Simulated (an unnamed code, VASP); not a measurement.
**Two plane-wave programs on SiO2**

```xyz
9
Lattice="4.9007 0.0000 0.0000 -2.4504 4.2441 0.0000 0.0000 0.0000 5.5847" Properties=species:S:1:pos:R:3 pbc="T T T"
Si    2.4504    0.0000    0.0000
Si    1.2252    2.1221    1.8616
Si   -1.2252    2.1221    3.7231
O     1.5287    0.8826    0.9308
O     0.0000    1.7652    2.7923
O     3.3720    0.8826    4.6539
O     0.9216    3.3615    0.9308
O     2.4504    2.4789    2.7923
O    -0.9216    3.3615    4.6539
```

Change from the starting cell: strain -0.040 along x and y, +0.000 along z, atoms carried along.

Alike in both runs: task single point; functional PBE; k mesh 6 × 6 × 4; occupations gaussian, width 0.05 eV; no spin polarisation.

|  | VASP | unnamed code |
| --- | --- | --- |
| version | VASP 6.6.1 | unnamed code |
| potentials or method | VASP PAW PBE potentials, release 64 (Si, O) | scalar-relativistic, plane waves, PAW |
| plane-wave cutoff (eV) | 520 | 420 |
| valence electrons in the cell | 48 | 48 |

```tsv
	VASP	unnamed code	unnamed code less VASP
gap on the k mesh at the Fermi level (eV)	5.94	5.94	0.000
least direct gap on the mesh (eV)	6.07	6.07	-0.002
pressure (GPa)	16.7	16.5	-0.18
traceless stress, the component that is largest in VASP (GPa)	-1.45	-1.50	-0.048
rms of the force components (eV/Å)	0.332	0.337	+0.0058
```

Atom by atom the forces differ by 0.006 eV/Å (rms over components). The functional is the same, so the differences come from potentials, cutoffs and numerics.

Run times:

|  | VASP | unnamed code |
| --- | --- | --- |
| wall time | not given | 2.4 s |
| run on | 1 core | 2 threads |
| processor | Intel Xeon 6975P-C (Granite Rapids) | Intel Xeon at 2.6 GHz (Ice Lake) |
| launch command | `mpirun -np 1 vasp_std > vasp.out` | `dft run input.yaml --threads 2 --pin off --max-ram 5120MiB --backend cpu --events-out ev --progress --plain --runs-dir out` |

Each time is that of a single run on a shared host, so it is rough. A run may also have computed things that aren't shown. The unnamed code was a development build. These times show the scale of the cost.
